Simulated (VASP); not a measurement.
# ZnS (F-43m) in VASP: single point with PBE

Aim: the single point of ZnS with PBE.

All numbers are computed with VASP 6.6.1; they aren't measurements. Logs are shortened: lines on timing, memory, paths and dates and some standing lists are left out, and cuts for length are marked.

### Step 1. The cell of the first run

It takes space group F-43m (No. 216, cubic). The conventional cell has a = 5.444 Å, b = 5.444 Å, c = 5.444 Å, α = 90.00°, β = 90.00°, γ = 90.00°. Zn (site symmetry -43m) has 4 S at 2.36 Å within 3.1 Å. S (site symmetry -43m) has 4 Zn at 2.36 Å within 3.1 Å.

### Step 2. Single point, PBE

Contents of INCAR:

```
SYSTEM = ZnS
PREC     = Accurate       ! precision mode
ENCUT    = 500            ! plane-wave cutoff, eV
EDIFF    = 1E-6           ! SCF threshold, eV
ISMEAR   = 0              ! smearing method
SIGMA    = 0.02           ! smearing width, eV
LREAL    = .False.        ! projectors in reciprocal space
LASPH    = .True.         ! aspherical terms in the spheres
NELM     = 120            ! most SCF steps
ALGO     = Normal         ! electronic algorithm
ISIF     = 2              ! what is computed and relaxed
LWAVE    = .False.        ! write WAVECAR
LCHARG   = .True.         ! write CHGCAR
GGA      = PE             ! functional
LELF     = .True.         ! ELF
LVHAR    = .True.       
NBANDS   = 16             ! bands
GGA_COMPAT= .False.
```

Contents of KPOINTS:

```
regular mesh
0
Gamma
  10 10 10
  0 0 0
```

Contents of POSCAR:

```
ZnS
1.0
    0.0000000000      2.7218243626      2.7218243626
    2.7218243626      0.0000000000      2.7218243626
    2.7218243626      2.7218243626      0.0000000000
Zn S
1 1
Direct
    0.0000000000      0.0000000000      0.0000000000
    0.2500000000      0.2500000000      0.2500000000
```

Potentials or basis: VASP PAW PBE potentials, release 64 (Zn, S).

Started as:

```console
> cat potpaw_PBE.64/Zn/POTCAR potpaw_PBE.64/S/POTCAR > POTCAR
> mpirun -np 1 vasp_std > vasp.out
```

OUTCAR:

```text
SYSTEM = ZnS
   PREC = Accurate
   ENCUT = 500
   EDIFF = 1E-6
   ISMEAR = 0
   LREAL = .False.
   LASPH = .True.
   NELM = 120
   ISIF = 2
   GGA = PE

 ion  position               nearest neighbor table
   1  0.000  0.000  0.000-   2 2.36   2 2.36   2 2.36   2 2.36
   2  0.250  0.250  0.250-   1 2.36   1 2.36   1 2.36   1 2.36

  LATTYP: Found a face centered cubic cell.
 ALAT       =     5.4436487252

  Lattice vectors:

 A1 = (   0.0000000000,   2.7218243626,   2.7218243626)
 A2 = (   2.7218243626,   0.0000000000,   2.7218243626)
 A3 = (   2.7218243626,   2.7218243626,   0.0000000000)

Analysis of symmetry for initial positions (statically):
=====================================================================
 Subroutine PRICEL returns:
 Original cell was already a primitive cell.

 Routine SETGRP: Setting up the symmetry group for a
 face centered cubic supercell.

 Subroutine GETGRP returns: Found 24 space group operations
 (whereof 24 operations were pure point group operations)
 out of a pool of 48 trial point group operations.

The static configuration has the point symmetry T_d .

Analysis of symmetry for dynamics (positions and initial velocities):
=====================================================================
 Subroutine PRICEL returns:
 Original cell was already a primitive cell.

 Routine SETGRP: Setting up the symmetry group for a
 face centered cubic supercell.

 Subroutine GETGRP returns: Found 24 space group operations
 (whereof 24 operations were pure point group operations)
 out of a pool of 48 trial point group operations.

The dynamic configuration has the point symmetry T_d .

 Subroutine INISYM returns: Found 24 space group operations
 (whereof 24 operations are pure point group operations),
 and found     1 'primitive' translations

----------------------------------------------------------------------------------------

                                     Primitive cell

  volume of cell :      40.3283

  direct lattice vectors                    reciprocal lattice vectors
     0.000000000  2.721824363  2.721824363    -0.183700318  0.183700318  0.183700318
     2.721824363  0.000000000  2.721824363     0.183700318 -0.183700318  0.183700318
     2.721824363  2.721824363  0.000000000     0.183700318  0.183700318 -0.183700318

  length of vectors
     3.849240928  3.849240928  3.849240928     0.318178284  0.318178284  0.318178284

  position of ions in fractional coordinates (direct lattice)
     0.000000000  0.000000000  0.000000000
     0.250000000  0.250000000  0.250000000

  ion indices of the primitive-cell ions
[... 69 lines left out ...]
   ISPIN  =      1    spin polarized calculation?
   LNONCOLLINEAR =      F non collinear calculations
   LSORBIT =      F    spin-orbit coupling
   LASPH  =      T    aspherical Exc in radial PAW
   ENCUT  =  500.0 eV  36.75 Ry    6.06 a.u.   7.02  7.02  7.02*2*pi/ulx,y,z
   NELM   =    120;   NELMIN=  2; NELMDL= -5     # of ELM steps
   EDIFF  = 0.1E-05   stopping-criterion for ELM
   LREAL  =      F    real-space projection
[... 7 lines left out ...]
   TEBEG  =    0.0;   TEEND  =   0.0 temperature during run
   PSTRESS=    0.0 pullay stress
   NELECT =      18.0000    total number of electrons
   NUPDOWN=      -1.0000    fix difference up-down
   EMIN   =  10.00;   EMAX   =-10.00  energy-range for DOS
   EFERMI =   0.00;   METHOD = LEGACY
   ISMEAR =     0;   SIGMA  =   0.02  broadening in eV -4-tet -1-fermi 0-gaus
   EFERMI_NEDOS =   21; number of points for ismear=-14 and -15
   IALGO  =     38    algorithm
   IMIX   =      4    mixing-type and parameters
     AMIX     =   0.40;   BMIX     =  1.00
     AMIX_MAG =   1.60;   BMIX_MAG =  1.00
  volume/ion in A,a.u.               =      20.16       136.07
  Fermi-wavevector in a.u.,A,eV,Ry     =   1.251110  2.364255 21.296883  1.565277
  Thomas-Fermi vector in A             =   2.385073
   LORBIT       =      0    0 simple, 1 ext, 2 COOP (PROOUT), +10 PAW based schemes
   GGA     = PE    functional components
   LHFCALC =     F    Hartree Fock is set to
   AEXX    =    0.0000 exact exchange contribution
   IVDW    =     0    specifies the selected vdW correction
   LEPSILON=     F    determine dielectric tensor
   LRPA    =     F    only Hartree local field effects (RPA)
 non-spin polarized calculation
 Gauss-broadening in eV      SIGMA  =   0.02
  energy-cutoff  :      500.00
  volume of cell :       40.33
 maximum number of plane-waves:      1034
   NGX = 13   NGY = 13   NGZ = 13

 number of electron      17.9999988 magnetization

 Free energy of the ion-electron system (eV)
  ---------------------------------------------------
  ext. energy  EPLUGINS =         0.00000000
  ---------------------------------------------------
  free energy    TOTEN  =        -6.85235262 eV

  energy without entropy =       -6.85235262  energy(sigma->0) =       -6.85235262

 E-fermi :   2.0472     XC(G=0):  -9.5275

 val. band max:        1.9051217127   @ k =   0.0000   0.0000   0.0000
 cond. band min:       3.9233130759   @ k =   0.0000   0.0000   0.0000
 fundamental gap:      2.0181913632
 Fermi energy:         2.0472159412

 k-point     1 :       0.0000    0.0000    0.0000
  band No.  band energies     occupation
      1     -11.0849      2.00000
      2      -4.3497      2.00000
      3      -4.3497      2.00000
      4      -4.3497      2.00000
      5      -3.8772      2.00000
      6      -3.8772      2.00000
[... 433 lines left out ...]
      3      -4.1160      2.00000
      4      -4.1063      2.00000
      5      -3.8506      2.00000
      6      -3.8235      2.00000
[... 8 lines left out ...]
     15      15.2344      0.00000
     16      17.6069      0.00000

 [... further k-points ...]

------------------------ aborting loop because EDIFF is reached ----------------------------------------

  FORCE on cell =-STRESS in cart. coord.  units (eV):
  Direction    XX          YY          ZZ          XY          YZ          ZX
  --------------------------------------------------------------------------------------
  -------------------------------------------------------------------------------------
  Total        0.0348583      0.0348583      0.0348583      0.0000000      0.0000000     -0.0000000
  in kB        1.3848616      1.3848616      1.3848616      0.0000000      0.0000000     -0.0000000
  external PRESSURE =       1.3848616 kB  Pullay stress =       0.0000000 kB

 VOLUME and BASIS-vectors are now :
 -----------------------------------------------------------------------------
  energy-cutoff  :      500.00
  volume of cell :       40.33
      direct lattice vectors                 reciprocal lattice vectors
     0.000000000  2.721824363  2.721824363    -0.183700318  0.183700318  0.183700318
     2.721824363  0.000000000  2.721824363     0.183700318 -0.183700318  0.183700318
     2.721824363  2.721824363  0.000000000     0.183700318  0.183700318 -0.183700318

 POSITION                                       TOTAL-FORCE (eV/Angst)
 -----------------------------------------------------------------------------------
      0.00000      0.00000      0.00000        -0.000000     -0.000000     -0.000000
      1.36091      1.36091      1.36091         0.000000      0.000000      0.000000
 -----------------------------------------------------------------------------------
    total drift:                                0.000000      0.000000      0.000000

  FREE ENERGIE OF THE ION-ELECTRON SYSTEM (eV)
  ---------------------------------------------------
  free  energy   TOTEN  =        -6.8523526240 eV

  energy  without entropy=       -6.8523526240  energy(sigma->0) =       -6.85235262
```

stdout:

```text
POSCAR found type information on POSCAR ZnS
 POSCAR found :  2 types and       2 ions
 scaLAPACK will be used
 LDA part: xc-table for (Slater+PW92), standard interpolation
 POSCAR, INCAR and KPOINTS ok, starting setup
 FFT: planning ... GRIDC
 FFT: planning ... GRID_SOFT
 FFT: planning ... GRID
 WAVECAR not read
 entering main loop
```

Wall time 26 s (1 thread of Intel Xeon 8481C, shared host); peak memory 0.17 GiB.

Results:

```
Free energy            : -6.8524 eV
Pressure               : 0.1 GPa
Band gap on the k mesh : 2.02 eV
```

Levels at points of the mesh, in eV from the valence-band top:
```csv
k point,band 7,band 8,band 9,band 10,band 11,band 12
"(0.00, 0.00, 0.00)",0.00,0.00,0.00,2.02,6.41,6.41
"(0.50, 0.00, 0.00)",-5.15,-0.83,-0.83,3.27,6.94,6.94
"(0.50, 0.50, 0.00)",-4.47,-2.14,-2.14,3.46,4.07,10.83
```
